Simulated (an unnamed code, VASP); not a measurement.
One calculation of InP, two programs

```
In P
1.0
     0.00000    2.94719    2.94719
     2.94719    0.00000    2.94719
     2.94719    2.94719    0.00000
In P
1 1
Direct
  0.00000 0.00000 0.00000
  0.25000 0.25000 0.25000
```

Alike in both runs: task single point; functional PBE; dispersion D3(BJ); k mesh 8 × 8 × 8; occupations gaussian, width 0.02 eV; no spin polarisation.

|  | VASP | unnamed code |
| --- | --- | --- |
| version | VASP 6.6.1 | unnamed code |
| potentials or method | VASP PAW PBE potentials, release 64 (In_d, P) | scalar-relativistic, plane waves, PAW |
| plane-wave cutoff (eV) | 500 | 420 |
| valence electrons in the cell | 18 | 18 |

VASP gave:

| Property | Result |
| --- | --- |
| gap on the k mesh at the Fermi level (eV) | 0.62 |
| least direct gap on the mesh (eV) | 0.62 |
| pressure (GPa) | -0.1 |

What did the unnamed code give for the same quantities?

gap on the k mesh at the Fermi level (eV): 0.62; least direct gap on the mesh (eV): 0.62; pressure (GPa): 0.0.

Time and hardware:

- unnamed code: 1.9 s of wall time on 8 threads of an AMD EPYC 7R43 (Zen 3), started by `dft run input.yaml --threads 8 --pin off --max-ram 24576MiB --backend cpu --events-out ev --progress --plain --runs-dir out`.

Each time is that of a single run on a shared host, so it is rough. A time includes anything else that the run computed. The unnamed code was a development build. These times show the scale of the cost.
